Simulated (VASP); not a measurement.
# TaN (P-6m2) in VASP: a series of runs

TaN is run at these levels: PBE; tasks: single point, relaxation of cell and atoms.

All numbers are computed with VASP 6.6.1; they aren't measurements. Logs are shortened: lines on timing, memory, paths and dates and some standing lists are left out, and cuts for length are marked.

## 1. The cell of the first run

It takes space group P-6m2 (No. 187, hexagonal). The conventional cell has a = 2.950 Å, b = 2.950 Å, c = 2.898 Å, α = 90.00°, β = 90.00°, γ = 120.00°. Within 3.0 Å of Ta (site symmetry -6m2) lie 6 N at 2.24 Å and 8 Ta at 2.90 to 2.95 Å. Within 3.0 Å of N (site symmetry -6m2) lie 6 Ta at 2.24 Å and 8 N at 2.90 to 2.95 Å.

## 2. Single point, PBE

Contents of INCAR:

```
ALGO = Normal ; EDIFF = 1E-6
ENCUT = 520 ; GGA = PE
ISIF = 2 ; ISMEAR = 0
LASPH = T ; LCHARG = F
LREAL = F ; LWAVE = F
NBANDS = 33 ; NELM = 100
PREC = Accurate ; SIGMA = 0.1
```

Contents of KPOINTS:

```
k-points
0
Gamma
  9 9 9
```

Contents of POSCAR:

```
TaN
1.0
   -1.4751000492     -2.5549482314     -2.8977618661
   -1.4751000491      2.5549482314     -2.8977618661
    2.9502000983      0.0000000000     -2.8977618661
Ta N
3 3
Direct
    0.1666666667      0.5000000000      0.8333333333
    0.8333333333      0.1666666667      0.5000000000
    0.5000000000      0.8333333333      0.1666666667
    1.0000000000      0.6666666667      0.3333333333
    0.6666666667      0.3333333333      0.0000000000
    0.3333333333      0.0000000000      0.6666666667
```

Potentials or basis: VASP PAW PBE potentials, release 64 (Ta_pv, N).

Run with:

```bash
$ cat potpaw_PBE.64/Ta_pv/POTCAR potpaw_PBE.64/N/POTCAR > POTCAR
$ mpirun -np 1 vasp_std > vasp.out
```

OUTCAR:

```text
EDIFF = 1E-6
   ENCUT = 520
   GGA = PE
   ISIF = 2
   ISMEAR = 0
   LASPH = T
   LREAL = F
   NELM = 100
   PREC = Accurate

 ion  position               nearest neighbor table
   1  0.167  0.500  0.833-   6 2.24   6 2.24   4 2.24   5 2.24   4 2.24   5 2.24   2 2.90   3 2.90
                             3 2.95   2 2.95   2 2.95   3 2.95   2 2.95   3 2.95
   2  0.833  0.167  0.500-   5 2.24   5 2.24   4 2.24   6 2.24   4 2.24   6 2.24   1 2.90   3 2.90
                             3 2.95   1 2.95   1 2.95   1 2.95   3 2.95   3 2.95
   3  0.500  0.833  0.167-   4 2.24   4 2.24   6 2.24   5 2.24   5 2.24   6 2.24   1 2.90   2 2.90
                             2 2.95   1 2.95   1 2.95   2 2.95   2 2.95   1 2.95
   4  0.000  0.667  0.333-   3 2.24   3 2.24   2 2.24   1 2.24   2 2.24   1 2.24
   5  0.667  0.333  0.000-   2 2.24   2 2.24   3 2.24   3 2.24   1 2.24   1 2.24
   6  0.333  0.000  0.667-   1 2.24   1 2.24   3 2.24   2 2.24   2 2.24   3 2.24

  LATTYP: Found a trigonal (rhomboedric) cell.
 ALAT       =     4.1352998021
 COS(alpha) =     0.2365506950

  Lattice vectors:

 A1 = (  -1.4751000492,  -2.5549482314,  -2.8977618661)
 A2 = (  -1.4751000491,   2.5549482314,  -2.8977618661)
 A3 = (   2.9502000983,   0.0000000000,  -2.8977618661)

Analysis of symmetry for initial positions (statically):
=====================================================================
 Subroutine PRICEL returns following result:

  LATTYP: Found a hexagonal cell.
 ALAT       =     2.9502000989
 C/A-ratio  =     0.9822255335

  Lattice vectors:

 A1 = (  -1.4751000495,  -2.5549482319,   0.0000000000)
 A2 = (  -1.4751000490,   2.5549482317,   0.0000000000)
 A3 = (  -0.0000000001,  -0.0000000003,  -2.8977618661)

   3 primitive cells build up your supercell.

 Routine SETGRP: Setting up the symmetry group for a
 trigonal (rhombohedral) supercell.

 Subroutine GETGRP returns: Found  6 space group operations
 (whereof  6 operations were pure point group operations)
 out of a pool of 12 trial point group operations.

The static configuration has the point symmetry D_3 .

Analysis of symmetry for dynamics (positions and initial velocities):
=====================================================================
 Subroutine PRICEL returns following result:

  LATTYP: Found a hexagonal cell.
 ALAT       =     2.9502000989
 C/A-ratio  =     0.9822255335

  Lattice vectors:

 A1 = (  -1.4751000495,  -2.5549482319,   0.0000000000)
 A2 = (  -1.4751000490,   2.5549482317,   0.0000000000)
 A3 = (  -0.0000000001,  -0.0000000003,  -2.8977618661)

   3 primitive cells build up your supercell.

 Routine SETGRP: Setting up the symmetry group for a
 trigonal (rhombohedral) supercell.

 Subroutine GETGRP returns: Found  6 space group operations
 (whereof  6 operations were pure point group operations)
 out of a pool of 12 trial point group operations.

The dynamic configuration has the point symmetry D_3 .

 Subroutine INISYM returns: Found  6 space group operations
 (whereof  6 operations are pure point group operations),
 and found     3 'primitive' translations

----------------------------------------------------------------------------------------

                                     Primitive cell

  volume of cell :      21.8422

  direct lattice vectors                    reciprocal lattice vectors
    -1.475100049 -2.554948232  0.000000000    -0.338960059 -0.195698681  0.000000000
    -1.475100049  2.554948232  0.000000000    -0.338960059  0.195698681 -0.000000000
    -0.000000000 -0.000000000 -2.897761866     0.000000000  0.000000000 -0.345093919

  length of vectors
     2.950200099  2.950200098  2.897761866     0.391397363  0.391397363  0.345093919

  position of ions in fractional coordinates (direct lattice)
     0.333333333  0.666666667  0.500000000
     0.666666667  0.333333333  0.000000000

  ion indices of the primitive-cell ions
   primitive index   ion index
                 1           1
                 2           6

----------------------------------------------------------------------------------------

 KPOINTS: k-points

Automatic generation of k-mesh.
 Grid dimensions read from file:
 generate k-points for:    9    9    9

 Generating k-lattice:

  Cartesian coordinates                     Fractional coordinates (reciprocal lattice)
    -0.012554076 -0.021744298 -0.012781256     0.111111111  0.000000000  0.000000000
    -0.012554076  0.021744298 -0.012781256    -0.000000000  0.111111111  0.000000000
     0.025108153 -0.000000000 -0.012781256     0.000000000  0.000000000  0.111111111

  Length of vectors
     0.028174099  0.028174099  0.028174099

  Shift w.r.t. Gamma in fractional coordinates (k-lattice)
     0.000000000  0.000000000  0.000000000

 Subroutine IBZKPT returns following result:
 ===========================================

 Found     85 irreducible k-points:

 Following reciprocal coordinates:
            Coordinates               Weight
  0.000000  0.000000  0.000000      1.000000
  0.111111 -0.000000  0.000000      6.000000
  0.222222  0.000000  0.000000      6.000000
  0.333333  0.000000  0.000000      6.000000
  0.444444  0.000000  0.000000      6.000000
  0.111111  0.111111  0.000000      6.000000
[... 16 lines left out ...]
 -0.333333  0.333333  0.000000      6.000000
  0.444444  0.444444  0.000000      6.000000
 [... further k-points ...]
   k-points           NKPTS =     85   k-points in BZ     NKDIM =     85   number of bands    NBANDS=     33
   number of dos      NEDOS =    301   number of ions     NIONS =      6
   total plane-waves  NPLWV =  32768
   dimension x,y,z NGX =    32 NGY =   32 NGZ =   32
   dimension x,y,z NGXF=    64 NGYF=   64 NGZF=   64
   ions per type =               3   3
   NGX,Y,Z   is equivalent  to a cutoff of  12.86, 12.86, 12.86 a.u.
   NGXF,Y,Z  is equivalent  to a cutoff of  25.73, 25.73, 25.73 a.u.
 SYSTEM =  unknown system
   PREC   = accura    normal or accurate (medium, high low for compatibility)
   ISTART =      0    job   : 0-new  1-cont  2-samecut
   ICHARG =      2    charge: 1-file 2-atom 10-const
   ISPIN  =      1    spin polarized calculation?
   LNONCOLLINEAR =      F non collinear calculations
   LSORBIT =      F    spin-orbit coupling
   LASPH  =      T    aspherical Exc in radial PAW
   ENCUT  =  520.0 eV  38.22 Ry    6.18 a.u.   7.69  7.69  7.69*2*pi/ulx,y,z
   NELM   =    100;   NELMIN=  2; NELMDL= -5     # of ELM steps
   EDIFF  = 0.1E-05   stopping-criterion for ELM
   LREAL  =      F    real-space projection
   EDIFFG = 0.1E-04   stopping-criterion for IOM
   NSW    =      0    number of steps for IOM
   IBRION =     -1    ionic relax: 0-MD 1-quasi-New 2-CG
   NFREE  =      0    steps in history (QN), initial steepest desc. (CG)
   ISIF   =      2    stress and relaxation
   ISYM   =      2    0-nonsym 1-usesym 2-fastsym
   POTIM  = 0.5000    time-step for ionic-motion
   TEBEG  =    0.0;   TEEND  =   0.0 temperature during run
   PSTRESS=    0.0 pullay stress
   NELECT =      48.0000    total number of electrons
   NUPDOWN=      -1.0000    fix difference up-down
   EMIN   =  10.00;   EMAX   =-10.00  energy-range for DOS
   EFERMI =   0.00;   METHOD = LEGACY
   ISMEAR =     0;   SIGMA  =   0.10  broadening in eV -4-tet -1-fermi 0-gaus
   EFERMI_NEDOS =   21; number of points for ismear=-14 and -15
   IALGO  =     38    algorithm
   IMIX   =      4    mixing-type and parameters
     AMIX     =   0.40;   BMIX     =  1.00
     AMIX_MAG =   1.60;   BMIX_MAG =  1.00
  volume/ion in A,a.u.               =      10.92        73.70
  Fermi-wavevector in a.u.,A,eV,Ry     =   1.475761  2.788784 29.631733  2.177871
  Thomas-Fermi vector in A             =   2.590371
   LORBIT       =      0    0 simple, 1 ext, 2 COOP (PROOUT), +10 PAW based schemes
   GGA     = PE    functional components
   LHFCALC =     F    Hartree Fock is set to
   AEXX    =    0.0000 exact exchange contribution
   IVDW    =     0    specifies the selected vdW correction
   LEPSILON=     F    determine dielectric tensor
   LRPA    =     F    only Hartree local field effects (RPA)
 non-spin polarized calculation
 Gauss-broadening in eV      SIGMA  =   0.10
  energy-cutoff  :      520.00
  volume of cell :       65.53
 maximum number of plane-waves:      1802
   NGX = 15   NGY = 15   NGZ = 15

 number of electron      48.0000000 magnetization

 Free energy of the ion-electron system (eV)
  ---------------------------------------------------
  ext. energy  EPLUGINS =         0.00000000
  ---------------------------------------------------
  free energy    TOTEN  =       -67.33908806 eV

  energy without entropy =      -67.33824269  energy(sigma->0) =      -67.33866537

 E-fermi :   8.1346     XC(G=0): -13.2724

 val. band max:        8.0536205754   @ k =   0.4444   0.4444   0.4444
 cond. band min:       8.1751786038   @ k =  -0.4444   0.4444   0.4444
 fundamental gap:      0.1215580283
 Fermi energy:         8.1346422201

 k-point     1 :       0.0000    0.0000    0.0000
  band No.  band energies     occupation
      1     -27.1902      2.00000
      2     -27.1902      2.00000
      3     -27.1391      2.00000
      4     -27.1391      2.00000
      5     -27.0684      2.00000
      6     -27.0684      2.00000
[... 25 lines left out ...]
     32      12.6114      0.00000
     33      12.6114      0.00000

 k-point     2 :       0.1111   -0.0000    0.0000
  band No.  band energies     occupation
      1     -27.2616      2.00000
      2     -27.2090      2.00000
      3     -27.1948      2.00000
      4     -27.1168      2.00000
      5     -27.0012      2.00000
      6     -26.9667      2.00000
[... 25 lines left out ...]
     32      12.4969      0.00000
     33      12.5069      0.00000

 k-point     3 :       0.2222    0.0000    0.0000
  band No.  band energies     occupation
      1     -27.3245      2.00000
      2     -27.2623      2.00000
      3     -27.2497      2.00000
      4     -27.0466      2.00000
      5     -26.9047      2.00000
      6     -26.8315      2.00000
[... 25 lines left out ...]
     32      12.7715      0.00000
     33      12.9650      0.00000

 k-point     4 :       0.3333    0.0000    0.0000
  band No.  band energies     occupation
      1     -27.3717      2.00000
      2     -27.3111      2.00000
      3     -27.2264      2.00000
      4     -26.9819      2.00000
      5     -26.8532      2.00000
      6     -26.8115      2.00000
[... 25 lines left out ...]
     32      12.9195      0.00000
     33      13.5113      0.00000

 k-point     5 :       0.4444    0.0000    0.0000
  band No.  band energies     occupation
      1     -27.3970      2.00000
      2     -27.3365      2.00000
      3     -27.1387      2.00000
      4     -27.0006      2.00000
      5     -26.9238      2.00000
      6     -26.8721      2.00000
[... 604 lines left out ...]
 k-point    22 :      -0.4444    0.3333   -0.0000
  band No.  band energies     occupation
      1     -27.3876      2.00000
      2     -27.3431      2.00000
      3     -27.2310      2.00000
      4     -27.1437      2.00000
      5     -27.0257      2.00000
      6     -26.7194      2.00000
[... 25 lines left out ...]
     32      12.8765      0.00000
     33      12.9007      0.00000

 k-point    23 :      -0.3333    0.3333    0.0000
  band No.  band energies     occupation
      1     -27.2797      2.00000
      2     -27.2797      2.00000
      3     -27.2679      2.00000
      4     -27.1568      2.00000
      5     -27.1568      2.00000
      6     -26.6833      2.00000
[... 25 lines left out ...]
     32      12.8430      0.00000
     33      12.8431      0.00000

 k-point    24 :       0.4444    0.4444    0.0000
  band No.  band energies     occupation
      1     -27.4932      2.00000
      2     -27.3537      2.00000
      3     -27.2446      2.00000
      4     -27.0601      2.00000
      5     -26.9375      2.00000
      6     -26.7457      2.00000
[... 25 lines left out ...]
     32      12.4619      0.00000
     33      13.1202      0.00000

 [... further k-points ...]

------------------------ aborting loop because EDIFF is reached ----------------------------------------

  FORCE on cell =-STRESS in cart. coord.  units (eV):
  Direction    XX          YY          ZZ          XY          YZ          ZX
  --------------------------------------------------------------------------------------
  -------------------------------------------------------------------------------------
  Total        0.2344983      0.2344983      0.3252825      0.0000000      0.0000000      0.0000000
  in kB        5.7336710      5.7336710      7.9534182      0.0000000      0.0000000      0.0000000
  external PRESSURE =       6.4735867 kB  Pullay stress =       0.0000000 kB

 VOLUME and BASIS-vectors are now :
 -----------------------------------------------------------------------------
  energy-cutoff  :      520.00
  volume of cell :       65.53
      direct lattice vectors                 reciprocal lattice vectors
    -1.475100049 -2.554948231 -2.897761866    -0.112986686 -0.195698681 -0.115031306
    -1.475100049  2.554948231 -2.897761866    -0.112986686  0.195698681 -0.115031306
     2.950200098  0.000000000 -2.897761866     0.225973373 -0.000000000 -0.115031306

 POSITION                                       TOTAL-FORCE (eV/Angst)
 -----------------------------------------------------------------------------------
      1.47510      0.85165     -4.34664         0.000000     -0.000000     -0.000000
     -0.00000     -1.70330     -4.34664        -0.000000      0.000000     -0.000000
     -1.47510      0.85165     -4.34664        -0.000000     -0.000000      0.000000
     -0.00000      1.70330     -2.89776        -0.000000     -0.000000     -0.000000
     -1.47510     -0.85165     -2.89776         0.000000     -0.000000     -0.000000
      1.47510     -0.85165     -2.89776         0.000000      0.000000     -0.000000
 -----------------------------------------------------------------------------------
    total drift:                               -0.000000      0.000000      0.000000

  FREE ENERGIE OF THE ION-ELECTRON SYSTEM (eV)
  ---------------------------------------------------
  free  energy   TOTEN  =       -67.3390880599 eV

  energy  without entropy=      -67.3382426870  energy(sigma->0) =      -67.33866537
```

It took 62 s on 1 thread of AMD EPYC 9R45 (Zen 5), shared host; peak memory 0.25 GiB.

What came out:

```yaml
Free_energy: -67.3391 eV
Pressure: 0.6 GPa
Band_gap_on_the_k_mesh: zero (bands 24 and 25 overlap by 0.29 eV)
```

Caveat: spin-orbit coupling is left out, which moves the levels of the heavy elements.

## 3. Relaxation of cell and atoms, PBE

Contents of INCAR:

```
SYSTEM = TaN
  PREC = Accurate
  ENCUT = 600
  EDIFF = 1E-6
  ISMEAR = 0
  SIGMA = 0.1
  LREAL = .FALSE.
  LASPH = .TRUE.
  NELM = 80
  ALGO = Normal
  ISIF = 3
  LWAVE = .FALSE.
  LCHARG = .FALSE.
  GGA = PE
  IBRION = 2
  NSW = 80
  EDIFFG = -0.015
```

Contents of KPOINTS:

```
Automatic mesh
0
G
  9 9 9
  0 0 0
```

POSCAR is that of step 2.

Potentials or basis: VASP PAW PBE potentials, release 64 (Ta_pv, N).

Run with:

```bash
$ cat potpaw_PBE.64/Ta_pv/POTCAR potpaw_PBE.64/N/POTCAR > POTCAR
$ mpirun -np 1 vasp_std > vasp.out
```

Run time: 2.9 min. Hardware: 1 thread of AMD EPYC 9R45 (Zen 5), shared host; peak memory 0.29 GiB.

Results (log left out):

| Quantity | Value |
| --- | --- |
| Free energy | -67.3459 eV |
| Relaxed volume | 10.94 Å³/atom |
| Relaxed cell | a = 4.138 Å, b = 4.138 Å, c = 4.138 Å, α = 76.31°, β = 76.31°, γ = 76.31° |
| Space group after relaxing (to 0.1 Å) | P-6m2 (No. 187) |
| Energy gained by relaxing | 0.0 meV/atom |
| Ionic steps | 3 |
| Pressure after relaxing | 0.0 GPa |
| Band gap on the k mesh | zero (bands 24 and 25 overlap by 0.29 eV) |

The path:
```tsv
step	energy change (eV)	largest force (eV/Å)	pressure (GPa)	volume (Å³)
1	0.0000	0.0000	0.54	65.53
2	0.0008	0.0000	-1.26	65.87
3	-0.0002	0.0000	0.01	65.63
```

Final structure:
```
CELL_PARAMETERS angstrom
-1.47577 -2.55611 -2.89971
-1.47577 2.55611 -2.89971
2.95154 0.00000 -2.89971
ATOMIC_POSITIONS crystal
Ta 0.16667 0.50000 0.83333
Ta 0.83333 0.16667 0.50000
Ta 0.50000 0.83333 0.16667
N 0.00000 0.66667 0.33333
N 0.66667 0.33333 0.00000
N 0.33333 0.00000 0.66667
```

Levels at points of the mesh, in eV from the Fermi level:
```csv
k point,band 22,band 23,band 24,band 25,band 26,band 27
"(0.00, 0.00, 0.00)",-2.94,-0.54,-0.54,2.09,3.49,3.49
```

Caveat: spin-orbit coupling is left out, which moves the levels of the heavy elements.

The gap in the log of VASP goes by the Fermi energy; the results here count the filled bands.